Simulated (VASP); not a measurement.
**P4C: single point with PBE**

P4C:

```
CELL_PARAMETERS angstrom
4.42708 0.00000 0.00000
0.00000 4.42708 0.00000
0.00000 0.00000 4.42708
ATOMIC_POSITIONS crystal
P 0.50000 0.50000 0.50000
P 0.00000 0.50000 0.50000
P 0.50000 0.00000 0.50000
P 0.50000 0.50000 0.00000
C 0.00000 0.00000 0.00000
```

The cell was generated, and may not be a known phase.

```yaml
Program: VASP 6.6.1
Task: single point
Functional: PBE
Potentials_or_basis: VASP PAW PBE potentials, release 64 (P, C)
Cutoff: 600 eV
k_mesh: 4 × 4 × 4
Occupations: gaussian, width 0.1 eV
Spin: collinear spin
Starting_moments: "[0.0, 0.0, 0.0, 0.0, 1.0] μB"
Dipole_correction: no
Further_INCAR_settings: ALGO = Normal; EDIFF = 1e-06; NBANDS = 24
```

| Property | Result |
| --- | --- |
| Pressure | -3.3 GPa |
| Net moment | 0.16 μB per cell |
| Site moments | P +0.01, -0.01 (each value once); C +0.09 μB |
| Valence electrons inside the program's atomic spheres | P 2.39, 2.38 (each value once); C 1.96 |

Levels at points of the mesh, in eV from the Fermi level:
Spin up:
```
           k point  band 8  band 9  band 10  band 11  band 12  band 13  band 14  band 15  band 16  band 17
(0.00, 0.00, 0.00)   -4.46   -1.53    -1.53    -1.53     0.00     0.00     0.00     2.17     2.17     2.17
(0.50, 0.00, 0.00)   -2.79   -2.79    -1.16    -0.92    -0.76     0.11     0.11     0.73     0.73     1.47
(0.50, 0.50, 0.00)   -2.28   -2.28    -1.95    -1.95    -1.08    -0.79     0.10     0.10     2.38     2.50
(0.50, 0.50, 0.50)   -5.12   -0.99    -0.99     0.87     0.87     0.87     1.18     1.18     1.18     2.46
```
Spin down:
```
           k point  band 9  band 10  band 11  band 12  band 13  band 14  band 15  band 16
(0.00, 0.00, 0.00)   -1.42    -1.42    -1.42    -0.02    -0.02    -0.02     2.28     2.28
(0.50, 0.00, 0.00)   -2.74    -1.18    -0.92    -0.63     0.10     0.10     0.90     0.90
(0.50, 0.50, 0.00)   -2.21    -1.95    -1.95    -1.08    -0.59     0.14     0.14     2.37
(0.50, 0.50, 0.50)   -1.00    -1.00     0.88     0.88     0.88     1.39     1.39     1.39
```

It took 38 s on 1 thread of Intel(R) Xeon(R) Processor (Emerald Rapids), on a shared host, peak memory 0.24 GiB.

Caveat: the cell stands under tension.
